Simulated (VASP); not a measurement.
A run of VASP 6.6.1 is set up as follows.

The input POSCAR:

```
BaS
1.0
    0.0000000000      3.3081497501      3.1794439939
    3.3081497501      0.0000000000      3.1794439939
    3.3081497501      3.3081497501      0.0000000000
Ba S
1 1
Direct
    0.0000000000      0.0000000000      0.0000000000
    0.5000000000      0.5000000000      0.5000000000
```

The input INCAR.step1:

```
ALGO = Normal ; EDIFF = 1E-5
ENCUT = 520 ; GGA = PE
ISIF = 2 ; ISMEAR = 0
KPAR = 2 ; LASPH = T
LREAL = F ; LWAVE = T
NBANDS = 15 ; NELM = 60
PREC = Accurate ; SIGMA = 0.01
```

File INCAR.step2:

```
ALGO = Normal ; EDIFF = 1E-6
ENCUT = 520 ; GGA = PE
HFSCREEN = 0.2079 ; ISIF = 2
ISMEAR = 0 ; ISTART = 1
KPAR = 2 ; LASPH = T
LCHARG = T ; LHFCALC = T
LREAL = F ; LVHAR = T
LWAVE = F ; NBANDS = 15
NELM = 60 ; PREC = Accurate
PRECFOCK = Normal ; SIGMA = 0.01
```

The input KPOINTS:

```
k-points
0
Gamma
  6 6 6
```

Potentials or basis: VASP PAW PBE potentials, release 64 (Ba_sv, S).

Command:

```bash
$ cat potpaw_PBE.64/Ba_sv/POTCAR potpaw_PBE.64/S/POTCAR > POTCAR
$ cp INCAR.step1 INCAR
$ mpirun -np 2 vasp_std > vasp.out
$ cp INCAR.step2 INCAR
$ mpirun -np 2 vasp_std > vasp.out
```

Q: Estimate the pressure.

A: -1.6 GPa.

Q: Predict the band gap on the k mesh.

A: 3.03 eV (least direct gap 3.24 eV).

Stress tensor (GPa, compression positive):
```
-2.49  0.00  0.00
 0.00 -2.49  0.00
 0.00  0.00  0.17
```

Caveat: the cell differs from its parent crystal (epitaxial xy strain +3.0%); the PAW data sets were made with another functional, which shifts forces and pressure a little; spin-orbit coupling is left out, which moves the levels of the heavy elements. A k mesh can miss the band edges.

Time and hardware: the HSE06 single point behind this (2 atoms in its input) needed 45 min (wall time) on 2 MPI ranks of AMD EPYC 7R13 (Zen 3). The host was shared, so the time is rough.
